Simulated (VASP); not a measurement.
Here is a VASP 6.6.1 calculation.

INCAR

```
PREC = Accurate ; ENCUT = 520
EDIFF = 1E-7 ; ISMEAR = 0
SIGMA = 0.2 ; LREAL = F
LASPH = T ; NELM = 80
ALGO = Fast ; ISIF = 2
LWAVE = F ; LCHARG = F
GGA = PE ; NBANDS = 39
```

The input KPOINTS:

```
Automatic mesh
0
Gamma
  6 6 6
```

The input POSCAR:

```
Y2Os
1.0
   -0.0000242046     -3.4072378303     -3.4064316394
   -3.4053159856     -0.0021668034     -3.4043683374
    3.3453593297      3.3420745401     -6.7504483070
Y Os
4 2
Direct
    0.6251062315      0.6251936180      0.1246173070
    0.1250647820      0.1251235722      0.6246976204
    0.8748287052      0.8748821141      0.3753928510
    0.3750087428      0.3747919160      0.8752866732
    0.4999814792      0.4999294546      0.5000024487
    0.0000100594      0.0000793251      0.0000030997
```

Potentials or basis: VASP PAW PBE potentials, release 64 (Y_sv, Os).

Run with:

```console
$ cat potpaw_PBE.64/Y_sv/POTCAR potpaw_PBE.64/Os/POTCAR > POTCAR
$ mpirun -np 1 vasp_std > vasp.out
```

(1) What does it give for the band gap on the k mesh?

(2) What does it give for the pressure?

(3) Estimate the largest force.

## Answers

(1) zero (bands 30 and 31 overlap by 0.40 eV).

(2) -0.2 GPa.

(3) 0.004 eV/Å.

Caveat: spin-orbit coupling is left out, which moves the levels of the heavy elements.

Run time: the PBE single point behind this (6 atoms in its input) took 33 min on one MPI rank of Intel Xeon Platinum 8488C (Sapphire Rapids). The host was shared with other jobs.
